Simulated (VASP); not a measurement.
# AlAsS3 (I4/mcm) in VASP: a series of runs

The runs below take AlAsS3 through single point, relaxation of cell and atoms, with PBEsol.

Program: VASP 6.6.1. These are calculated values, not measurements. Logs are shortened: lines on timing, memory, paths and dates and some standing lists are left out, and cuts for length are marked.

## 1. The cell of the first run

Symmetry: I4/mcm, No. 140, tetragonal system. The conventional cell has a = 6.551 Å, b = 6.551 Å, c = 8.997 Å, α = 90.00°, β = 90.00°, γ = 90.00°. Within 3.5 Å of Al (site symmetry -42m) lie 8 S at 2.67 to 3.28 Å. Within 3.0 Å of As (site symmetry 4/m) lie 6 S at 2.25 to 2.48 Å. S (site symmetry m2m) has 2 As at 2.48 Å and 2 Al at 2.67 Å and 9 S at 2.88 to 3.50 Å within 3.6 Å. S (site symmetry 422) has 2 As at 2.25 Å within 3.0 Å.

## 2. Single point, PBEsol

INCAR

```
SYSTEM = AlAsS3
ALGO = Normal
EDIFF = 1E-6
ENCUT = 520
GGA = PS
ISIF = 2
ISMEAR = -1
LASPH = .TRUE.
LCHARG = .FALSE.
LREAL = .FALSE.
LWAVE = .FALSE.
NBANDS = 37
NELM = 60
PREC = Accurate
SIGMA = 0.03
```

KPOINTS

```
k-points
0
G
  4 4 4
  0 0 0
```

POSCAR

```
AlAsS3
1.0
   -3.2756810743      3.2756810743      4.4987498865
    3.2756810743     -3.2756810743      4.4987498865
    3.2756810743      3.2756810743     -4.4987498865
Al As S
2 2 6
Direct
    0.7500000000      0.2500000000      0.5000000000
    0.2500000000      0.7500000000      0.5000000000
    0.0000000000      0.0000000000      0.0000000000
    0.5000000000      0.5000000000      0.0000000000
    0.8444738553      0.3444738553      0.1889477106
    0.3444738553      0.1555261447      0.5000000000
    0.6555261447      0.8444738553      0.5000000000
    0.1555261447      0.6555261447      0.8110522894
    0.7500000000      0.7500000000      0.0000000000
    0.2500000000      0.2500000000      0.0000000000
```

Potentials or basis: VASP PAW PBE potentials, release 64 (Al, As, S).

Launch:

```sh
$ cat potpaw_PBE.64/Al/POTCAR potpaw_PBE.64/As/POTCAR potpaw_PBE.64/S/POTCAR > POTCAR
$ mpirun -np 1 vasp_std > vasp.out
```

OUTCAR:

```text
SYSTEM = AlAsS3
   EDIFF = 1E-6
   ENCUT = 520
   GGA = PS
   ISIF = 2
   ISMEAR = -1
   LASPH = .TRUE.
   LREAL = .FALSE.
   NELM = 60
   PREC = Accurate

 ion  position               nearest neighbor table
   1  0.750  0.250  0.500-   8 2.67   7 2.67   6 2.67   5 2.67
   2  0.250  0.750  0.500-   5 2.67   6 2.67   7 2.67   8 2.67
   3  0.000  0.000  0.000-   9 2.25  10 2.25   5 2.48   8 2.48   6 2.48   7 2.48
   4  0.500  0.500  0.000-   9 2.25  10 2.25   5 2.48   8 2.48   7 2.48   6 2.48
   5  0.844  0.344  0.189-   3 2.48   4 2.48   2 2.67   1 2.67
   6  0.344  0.156  0.500-   4 2.48   3 2.48   1 2.67   2 2.67
   7  0.656  0.844  0.500-   3 2.48   4 2.48   1 2.67   2 2.67
   8  0.156  0.656  0.811-   3 2.48   4 2.48   1 2.67   2 2.67
   9  0.750  0.750  0.000-   3 2.25   4 2.25
  10  0.250  0.250  0.000-   3 2.25   4 2.25

  LATTYP: Found a body centered tetragonal cell.
 ALAT       =     6.5513621486
 C/A-ratio  =     1.3733784775

  Lattice vectors:

 A1 = (  -3.2756810743,   3.2756810743,   4.4987498865)
 A2 = (   3.2756810743,  -3.2756810743,   4.4987498865)
 A3 = (   3.2756810743,   3.2756810743,  -4.4987498865)

Analysis of symmetry for initial positions (statically):
=====================================================================
 Subroutine PRICEL returns:
 Original cell was already a primitive cell.

 Routine SETGRP: Setting up the symmetry group for a
 body centered tetragonal supercell.

 Subroutine GETGRP returns: Found 16 space group operations
 (whereof  8 operations were pure point group operations)
 out of a pool of 16 trial point group operations.

The static configuration has the point symmetry C_4h.
 The point group associated with its full space group is D_4h.

Analysis of symmetry for dynamics (positions and initial velocities):
=====================================================================
 Subroutine PRICEL returns:
 Original cell was already a primitive cell.

 Routine SETGRP: Setting up the symmetry group for a
 body centered tetragonal supercell.

 Subroutine GETGRP returns: Found 16 space group operations
 (whereof  8 operations were pure point group operations)
 out of a pool of 16 trial point group operations.

The dynamic configuration has the point symmetry C_4h.
 The point group associated with its full space group is D_4h.

 Subroutine INISYM returns: Found 16 space group operations
 (whereof  8 operations are pure point group operations),
 and found     1 'primitive' translations

----------------------------------------------------------------------------------------

                                     Primitive cell

  volume of cell :     193.0879

  direct lattice vectors                    reciprocal lattice vectors
    -3.275681074  3.275681074  4.498749886     0.000000000  0.152640012  0.111141987
     3.275681074 -3.275681074  4.498749886     0.152640012  0.000000000  0.111141987
     3.275681074  3.275681074 -4.498749886     0.152640012  0.152640012  0.000000000

  length of vectors
     6.457470367  6.457470367  6.457470367     0.188816087  0.188816087  0.215865576

  position of ions in fractional coordinates (direct lattice)
     0.750000000  0.250000000  0.500000000
     0.250000000  0.750000000  0.500000000
     0.000000000  0.000000000  0.000000000
     0.500000000  0.500000000  0.000000000
     0.844473855  0.344473855  0.188947711
     0.344473855  0.155526145  0.500000000
     0.655526145  0.844473855  0.500000000
     0.155526145  0.655526145  0.811052289
     0.750000000  0.750000000  0.000000000
     0.250000000  0.250000000  0.000000000

  ion indices of the primitive-cell ions
   primitive index   ion index
                 1           1
                 2           2
                 3           3
                 4           4
                 5           5
                 6           6
                 7           7
                 8           8
                 9           9
                10          10

----------------------------------------------------------------------------------------

 KPOINTS: k-points

Automatic generation of k-mesh.
 Grid dimensions read from file:
 generate k-points for:    4    4    4

 Generating k-lattice:

  Cartesian coordinates                     Fractional coordinates (reciprocal lattice)
     0.000000000  0.038160003  0.027785497     0.250000000  0.000000000  0.000000000
     0.038160003  0.000000000  0.027785497     0.000000000  0.250000000  0.000000000
     0.038160003  0.038160003  0.000000000     0.000000000  0.000000000  0.250000000

  Length of vectors
     0.047204022  0.047204022  0.053966394

  Shift w.r.t. Gamma in fractional coordinates (k-lattice)
     0.000000000  0.000000000  0.000000000

 Subroutine IBZKPT returns following result:
 ===========================================

 Found     13 irreducible k-points:

 Following reciprocal coordinates:
            Coordinates               Weight
  0.000000  0.000000  0.000000      1.000000
  0.250000  0.000000  0.000000      8.000000
  0.500000  0.000000  0.000000      4.000000
  0.250000  0.250000  0.000000      8.000000
  0.500000  0.250000  0.000000     16.000000
 -0.250000  0.250000  0.000000      4.000000
  0.500000  0.500000  0.000000      2.000000
  0.250000  0.250000  0.250000      2.000000
 -0.250000  0.250000  0.250000      4.000000
  0.500000  0.500000  0.250000      4.000000
 -0.250000  0.500000  0.250000      8.000000
 -0.250000 -0.250000  0.250000      2.000000
  0.500000  0.500000  0.500000      1.000000
   k-points           NKPTS =     13   k-points in BZ     NKDIM =     13   number of bands    NBANDS=     37
   number of dos      NEDOS =    301   number of ions     NIONS =     10
   total plane-waves  NPLWV = 110592
   dimension x,y,z NGX =    48 NGY =   48 NGZ =   48
   dimension x,y,z NGXF=    96 NGYF=   96 NGZF=   96
   ions per type =               2   2   6
   NGX,Y,Z   is equivalent  to a cutoff of  12.36, 12.36, 12.36 a.u.
   NGXF,Y,Z  is equivalent  to a cutoff of  24.71, 24.71, 24.71 a.u.
 SYSTEM =  AlAsS3
   PREC   = accura    normal or accurate (medium, high low for compatibility)
   ISTART =      0    job   : 0-new  1-cont  2-samecut
   ICHARG =      2    charge: 1-file 2-atom 10-const
   ISPIN  =      1    spin polarized calculation?
   LNONCOLLINEAR =      F non collinear calculations
   LSORBIT =      F    spin-orbit coupling
   LASPH  =      T    aspherical Exc in radial PAW
   ENCUT  =  520.0 eV  38.22 Ry    6.18 a.u.  12.01 12.01 12.01*2*pi/ulx,y,z
   NELM   =     60;   NELMIN=  2; NELMDL= -5     # of ELM steps
   EDIFF  = 0.1E-05   stopping-criterion for ELM
   LREAL  =      F    real-space projection
   EDIFFG = 0.1E-04   stopping-criterion for IOM
   NSW    =      0    number of steps for IOM
   IBRION =     -1    ionic relax: 0-MD 1-quasi-New 2-CG
   NFREE  =      0    steps in history (QN), initial steepest desc. (CG)
   ISIF   =      2    stress and relaxation
   ISYM   =      2    0-nonsym 1-usesym 2-fastsym
   POTIM  = 0.5000    time-step for ionic-motion
   TEBEG  =    0.0;   TEEND  =   0.0 temperature during run
   PSTRESS=    0.0 pullay stress
   NELECT =      52.0000    total number of electrons
   NUPDOWN=      -1.0000    fix difference up-down
   EMIN   =  10.00;   EMAX   =-10.00  energy-range for DOS
   EFERMI =   0.00;   METHOD = LEGACY
   ISMEAR =    -1;   SIGMA  =   0.03  broadening in eV -4-tet -1-fermi 0-gaus
   EFERMI_NEDOS =   21; number of points for ismear=-14 and -15
   IALGO  =     38    algorithm
   IMIX   =      4    mixing-type and parameters
     AMIX     =   0.40;   BMIX     =  1.00
     AMIX_MAG =   1.60;   BMIX_MAG =  1.00
  volume/ion in A,a.u.               =      19.31       130.30
  Fermi-wavevector in a.u.,A,eV,Ry     =   1.057201  1.997820 15.206879  1.117674
  Thomas-Fermi vector in A             =   2.192465
   LORBIT       =      0    0 simple, 1 ext, 2 COOP (PROOUT), +10 PAW based schemes
   GGA     = PS    functional components
   LHFCALC =     F    Hartree Fock is set to
   AEXX    =    0.0000 exact exchange contribution
   IVDW    =     0    specifies the selected vdW correction
   LEPSILON=     F    determine dielectric tensor
   LRPA    =     F    only Hartree local field effects (RPA)
 non-spin polarized calculation
  energy-cutoff  :      520.00
  volume of cell :      193.09
 maximum number of plane-waves:      5225
   NGX = 25   NGY = 25   NGZ = 25

 number of electron      52.0000002 magnetization

 Free energy of the ion-electron system (eV)
  ---------------------------------------------------
  ext. energy  EPLUGINS =         0.00000000
  ---------------------------------------------------
  free energy    TOTEN  =       -43.88685961 eV

  energy without entropy =      -43.87981786  energy(sigma->0) =      -43.88333874

 E-fermi :   5.7420     XC(G=0): -10.0455

 val. band max:        5.7055801115   @ k =   0.5000   0.5000   0.0000
 cond. band min:       5.7726053740   @ k =   0.5000   0.5000   0.5000
 fundamental gap:      0.0670252625
 Fermi energy:         5.7420441272

 k-point     1 :       0.0000    0.0000    0.0000
  band No.  band energies     occupation
      1     -10.4100      2.00000
      2      -7.6965      2.00000
      3      -7.4549      2.00000
      4      -7.1045      2.00000
      5      -7.0330      2.00000
      6      -7.0330      2.00000
[... 29 lines left out ...]
     36      10.3178      0.00000
     37      11.6549      0.00000

 k-point     2 :       0.2500    0.0000    0.0000
  band No.  band energies     occupation
      1     -10.1925      2.00000
      2      -8.6184      2.00000
      3      -7.4451      2.00000
      4      -7.1744      2.00000
      5      -6.9870      2.00000
      6      -6.6924      2.00000
[... 29 lines left out ...]
     36      10.9816      0.00000
     37      11.0192      0.00000
[... 398 lines left out ...]
     36      10.8039      0.00000
     37      11.3987      0.00000

 k-point    13 :       0.5000    0.5000    0.5000
  band No.  band energies     occupation
      1      -9.5747      2.00000
      2      -9.2958      2.00000
      3      -7.8873      2.00000
      4      -7.2235      2.00000
      5      -7.1193      2.00000
      6      -7.1193      2.00000
[... 29 lines left out ...]
     36       9.2244      0.00000
     37      11.3332      0.00000

------------------------ aborting loop because EDIFF is reached ----------------------------------------

  FORCE on cell =-STRESS in cart. coord.  units (eV):
  Direction    XX          YY          ZZ          XY          YZ          ZX
  --------------------------------------------------------------------------------------
  -------------------------------------------------------------------------------------
  Total        0.1654787      0.1654787      0.3836999     -0.0000000      0.0000000      0.0000000
  in kB        1.3730853      1.3730853      3.1838107     -0.0000000      0.0000000      0.0000000
  external PRESSURE =       1.9766605 kB  Pullay stress =       0.0000000 kB

 VOLUME and BASIS-vectors are now :
 -----------------------------------------------------------------------------
  energy-cutoff  :      520.00
  volume of cell :      193.09
      direct lattice vectors                 reciprocal lattice vectors
    -3.275681074  3.275681074  4.498749886     0.000000000  0.152640012  0.111141987
     3.275681074 -3.275681074  4.498749886     0.152640012  0.000000000  0.111141987
     3.275681074  3.275681074 -4.498749886     0.152640012  0.152640012  0.000000000

 POSITION                                       TOTAL-FORCE (eV/Angst)
 -----------------------------------------------------------------------------------
     -0.00000      3.27568      2.24937         0.000000      0.000000     -0.000000
      3.27568     -0.00000      2.24937         0.000000      0.000000     -0.000000
      0.00000      0.00000      0.00000         0.000000      0.000000     -0.000000
      0.00000      0.00000      4.49875         0.000000      0.000000     -0.000000
     -1.01891      2.25677      4.49875         0.005009      0.005009     -0.000000
      1.01891      2.25677      0.00000        -0.005009      0.005009     -0.000000
      2.25677      1.01891      4.49875         0.005009     -0.005009      0.000000
      4.29459      1.01891     -0.00000        -0.005009     -0.005009      0.000000
      0.00000      0.00000      6.74812         0.000000      0.000000     -0.000000
      0.00000      0.00000      2.24937         0.000000      0.000000     -0.000000
 -----------------------------------------------------------------------------------
    total drift:                               -0.000000      0.000000      0.000000

  FREE ENERGIE OF THE ION-ELECTRON SYSTEM (eV)
  ---------------------------------------------------
  free  energy   TOTEN  =       -43.8868596140 eV

  energy  without entropy=      -43.8798178626  energy(sigma->0) =      -43.88333874
```

It took 82 s on 1 thread of AMD EPYC 7R13 (Zen 3), shared host; peak memory 0.33 GiB.

What came out:

```
Free energy            : -43.8869 eV
Pressure               : 0.2 GPa
Largest force          : 0.007 eV/Å
Band gap on the k mesh : zero (bands 26 and 27 overlap by 0.53 eV)
```

Forces on the atoms (eV/Å):
```
Al   0.000  0.000  0.000
Al   0.000  0.000  0.000
As   0.000  0.000  0.000
As   0.000  0.000  0.000
S    0.005  0.005  0.000
S   -0.005  0.005  0.000
S    0.005 -0.005  0.000
S   -0.005 -0.005  0.000
S    0.000  0.000  0.000
S    0.000  0.000  0.000
```

Levels at points of the mesh, in eV from the Fermi level:
```
           k point  band 23  band 24  band 25  band 26  band 27  band 28  band 29  band 30
(0.00, 0.00, 0.00)    -1.25    -1.25    -0.69    -0.69     1.05     1.30     1.52     1.52
(0.50, 0.00, 0.00)    -1.39    -1.39    -0.53    -0.53     0.54     0.54     2.02     2.02
(0.50, 0.50, 0.00)    -1.22    -1.01    -0.97    -0.04     0.67     1.18     1.21     1.39
(0.50, 0.50, 0.50)    -1.31    -1.31    -0.99     0.03     0.30     0.59     1.53     1.53
```

Caveat: the PAW data sets were made with another functional, which shifts forces and pressure a little.

## 3. Relaxation of cell and atoms, PBEsol

This run uses another cell than the first one, of 24.65 Å³/atom.

INCAR

```
SYSTEM = AlAsS3
  PREC = Accurate
  ENCUT = 600
  EDIFF = 1E-6
  ISMEAR = -1
  SIGMA = 0.03
  LREAL = .False.
  LASPH = .True.
  NELM = 80
  ALGO = Normal
  ISIF = 3
  LWAVE = .False.
  LCHARG = .False.
  GGA = PS
  IBRION = 2
  NSW = 100
  EDIFFG = -0.01
```

KPOINTS

```
regular mesh
0
Gamma
  4 4 4
  0 0 0
```

POSCAR

```
AlAsS3
1.0
   -3.5137633000      3.5137633000      4.9918066300
    3.5137633000     -3.5137633000      4.9918066300
    3.5137633000      3.5137633000     -4.9918066300
Al As S
2 2 6
Direct
    0.7500000000      0.2500000000      0.5000000000
    0.2500000000      0.7500000000      0.5000000000
    0.0000000000      0.0000000000      0.0000000000
    0.5000000000      0.5000000000      0.0000000000
    0.7709574500      0.2709574500      0.0419149000
    0.2709574500      0.2290425500      0.5000000000
    0.7290425500      0.7709574500      0.5000000000
    0.2290425500      0.7290425500      0.9580851000
    0.7500000000      0.7500000000      0.0000000000
    0.2500000000      0.2500000000      0.0000000000
```

Potentials or basis: VASP PAW PBE potentials, release 64 (Al, As, S).

Launch:

```sh
$ cat potpaw_PBE.64/Al/POTCAR potpaw_PBE.64/As/POTCAR potpaw_PBE.64/S/POTCAR > POTCAR
$ mpirun -np 1 vasp_std > vasp.out
```

Run time: 39 min. Hardware: 1 thread of AMD EPYC 7R13 (Zen 3), shared host; peak memory 0.51 GiB.

Results (log left out):

| Quantity | Value |
| --- | --- |
| Free energy | -43.8903 eV |
| Relaxed volume | 19.35 Å³/atom |
| Relaxed cell | a = 6.464 Å, b = 6.464 Å, c = 6.464 Å, α = 119.07°, β = 119.07°, γ = 91.62° |
| Space group after relaxing (to 0.1 Å) | I4/mcm (No. 140) |
| Energy gained by relaxing | 400.9 meV/atom |
| Ionic steps | 30 |
| Pressure after relaxing | 0.0 GPa |
| Largest force after relaxing | 0.004 eV/Å |
| Band gap on the k mesh | zero (bands 26 and 27 overlap by 0.52 eV) |

Forces in eV/Å, atoms in the order of the input:
```
Al   0.000  0.000  0.000
Al   0.000  0.000  0.000
As   0.000  0.000  0.000
As   0.000  0.000  0.000
S   -0.003 -0.003  0.000
S    0.003 -0.003  0.000
S   -0.003  0.003  0.000
S    0.003  0.003  0.000
S    0.000  0.000  0.000
S    0.000  0.000  0.000
```

Stress tensor (GPa, compression positive):
```
 0.05  0.00  0.00
 0.00  0.05  0.00
 0.00  0.00 -0.04
```

The path:
| step | energy change (eV) | largest force (eV/Å) | pressure (GPa) | volume (Å³) |
| --- | --- | --- | --- | --- |
| 1 | 0.0000 | 0.2585 | -7.77 | 246.53 |
| 2 | -1.3056 | 0.5701 | -1.10 | 206.26 |
| 3 | -1.3232 | 0.6094 | 0.12 | 202.09 |
| 4 | -1.4083 | 0.7240 | 0.23 | 201.45 |
| 5 | -1.7155 | 0.9851 | 0.54 | 199.51 |
| 6 | -2.4446 | 1.3242 | 1.59 | 195.52 |
| 7 | -2.4355 | 0.0589 | 10.62 | 187.04 |
| 8 | -2.8949 | 1.2660 | 4.01 | 192.28 |
| 9 | -2.8951 | 0.7366 | 7.19 | 189.44 |
| 10 | -2.9583 | 1.0465 | 5.61 | 190.75 |
| 11 | -2.9699 | 1.0270 | 5.64 | 190.75 |
| 12 | -3.0025 | 0.9646 | 5.73 | 190.76 |
| 13 | -3.0569 | 0.8288 | 5.91 | 190.77 |
| 14 | -3.1181 | 0.5156 | 6.35 | 190.78 |
| 15 | -3.1813 | 0.4997 | 5.96 | 191.25 |
| 16 | -3.3530 | 0.4500 | 4.83 | 192.66 |
| 17 | -3.6201 | 0.3549 | 2.77 | 195.47 |
| 18 | -3.8867 | 0.1471 | -0.74 | 201.08 |
| 19 | -3.9060 | 0.0677 | -1.74 | 202.93 |
| 20 | -3.9063 | 0.0566 | -1.87 | 203.18 |
| 21 | -3.9213 | 0.0440 | -1.71 | 202.35 |
| 22 | -3.9597 | 0.0036 | -1.21 | 199.88 |
| 23 | -4.0016 | 0.0770 | -0.06 | 194.97 |
| 24 | -4.0039 | 0.1026 | 0.35 | 193.46 |
| 25 | -4.0066 | 0.0881 | 0.13 | 193.69 |
| 26 | -4.0077 | 0.0697 | -0.12 | 193.97 |
| 27 | -4.0083 | 0.0519 | -0.07 | 193.79 |
| 28 | -4.0089 | 0.0071 | 0.07 | 193.36 |
| 29 | -4.0089 | 0.0099 | 0.07 | 193.39 |
| 30 | -4.0090 | 0.0038 | 0.02 | 193.54 |

Final structure:
```
Al As S
1.0
    -3.27705    3.27705    4.50549
     3.27705   -3.27705    4.50549
     3.27705    3.27705   -4.50549
Al As S
2 2 6
Direct
  0.75000 0.25000 0.50000
  0.25000 0.75000 0.50000
  0.00000 0.00000 0.00000
  0.50000 0.50000 0.00000
  0.84464 0.34464 0.18928
  0.34464 0.15536 0.50000
  0.65536 0.84464 0.50000
  0.15536 0.65536 0.81072
  0.75000 0.75000 0.00000
  0.25000 0.25000 0.00000
```

Levels at points of the mesh, in eV from the Fermi level:
| k point | band 22 | band 23 | band 24 | band 25 | band 26 | band 27 | band 28 | band 29 | band 30 | band 31 |
| --- | --- | --- | --- | --- | --- | --- | --- | --- | --- | --- |
| (0.00, 0.00, 0.00) | -1.32 | -1.24 | -1.24 | -0.68 | -0.68 | 1.06 | 1.29 | 1.53 | 1.53 | 3.25 |
| (0.50, 0.00, 0.00) | -1.77 | -1.39 | -1.39 | -0.52 | -0.52 | 0.53 | 0.53 | 2.02 | 2.02 | 2.58 |
| (0.50, 0.50, 0.00) | -1.42 | -1.21 | -0.99 | -0.95 | -0.03 | 0.66 | 1.18 | 1.20 | 1.39 | 2.27 |
| (0.50, 0.50, 0.50) | -2.06 | -1.30 | -1.30 | -1.00 | 0.03 | 0.29 | 0.58 | 1.54 | 1.54 | 2.36 |

Caveat: the volume moved by over 15 % at a fixed basis, so the end points are rough; the PAW data sets were made with another functional, which shifts forces and pressure a little.

The gap in the log of VASP goes by the Fermi energy; the results here count the filled bands.